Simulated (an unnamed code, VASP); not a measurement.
## One calculation of Ir, two programs

The input INCAR:

```
SYSTEM = Ir
ALGO = Fast
EDIFF = 1E-6
ENCUT = 520
ISIF = 2
ISMEAR = 0
LASPH = .True.
LCHARG = .True.
LELF = .True.
LREAL = .False.
LVHAR = .True.
LWAVE = .False.
NBANDS = 16
NELM = 100
PREC = Accurate
SIGMA = 0.15
```

Contents of KPOINTS:

```
k-points
0
Gamma
  16 16 12
  0 0 0
```

Contents of POSCAR:

```
Ir
1.0
    0.0000000000     -1.9054060557     -1.9054060557
    0.0000000000      1.9054060557     -1.9054060557
    3.8108121114      0.0000000000      0.0000000000
Ir
2
Direct
    0.5251914808      0.4748085192      0.4887687982
   -0.0251914808      0.0251914808      0.0112312018
```

Input for the unnamed code:

```yaml
crystal:
  lattice:
    - [0.0, -1.9054060557, -1.9054060557]
    - [0.0, 1.9054060557, -1.9054060557]
    - [3.8108121114, 0.0, 0.0]
  atoms:
    - { symbol: Ir, position: [0.5251914808, 0.4748085192, 0.4887687982] }
    - { symbol: Ir, position: [-0.0251914808, 0.0251914808, 0.0112312018] }
basis:
  ecutwfc: 420
kpoints:
  mp_grid: { grid: [16, 16, 12] }
hamiltonian:
  xc: lda
  pseudopotentials: { kind: paw, paw: { folder: soft_1 } }
scf:
  occupations: { method: gaussian, width: 0.15 }
output:
  forces: true
  stress: true
  eigenvalues: true
```

Change from the starting cell: mode 4 frozen in at -0.096 Å and mode 6 at -0.043 Å (largest displacements).

Alike in both runs: task single point; functional LDA; k mesh 16 × 16 × 12; occupations gaussian, width 0.15 eV; no spin polarisation.

```csv
,VASP,unnamed code
version,VASP 6.6.1,unnamed code
potentials or method,"VASP PAW LDA potentials, release 64 (Ir)","scalar-relativistic, plane waves, PAW"
plane-wave cutoff (eV),520,420
valence electrons in the cell,18,34
```

```csv
,VASP,unnamed code,unnamed code less VASP
gap on the k mesh at the Fermi level (eV),none,none,-
pressure (GPa),8.2,5.5,-2.68
"traceless stress, the component that is largest in VASP (GPa)",6.18,6.14,-0.040
rms of the force components (eV/Å),1.255,1.224,-0.0313
```

The unnamed code warns that its potentials were made for another functional, while VASP's fit it. LDA's correlation is that of Perdew and Zunger in VASP and of Perdew and Wang (1992) in the unnamed code. Atom by atom the forces differ by 0.032 eV/Å (rms over components). A gap of «none» marks a metal or a gap that the smearing closes. VASP's potentials hold 18 valence electrons a cell and the unnamed code's 34, so a difference there can come from the potentials and not from the codes.

Neither program's run includes spin-orbit coupling.

Time and hardware:

|  | unnamed code | VASP |
| --- | --- | --- |
| wall time | 22 s | not given |
| run on | 2 threads | 1 core |
| processor | Arm Neoverse N1 | Intel Xeon Platinum 8488C (Sapphire Rapids) |
| launch command | `dft run input.yaml --threads 2 --pin off --max-ram 4096MiB --backend cpu --events-out ev --progress --plain --runs-dir out` | `mpirun -np 1 vasp_std > vasp.out` |

Each time is that of a single run on a shared host, so it is rough. A time includes anything else that the run computed. The unnamed code was a development build. These times show the scale of the cost.
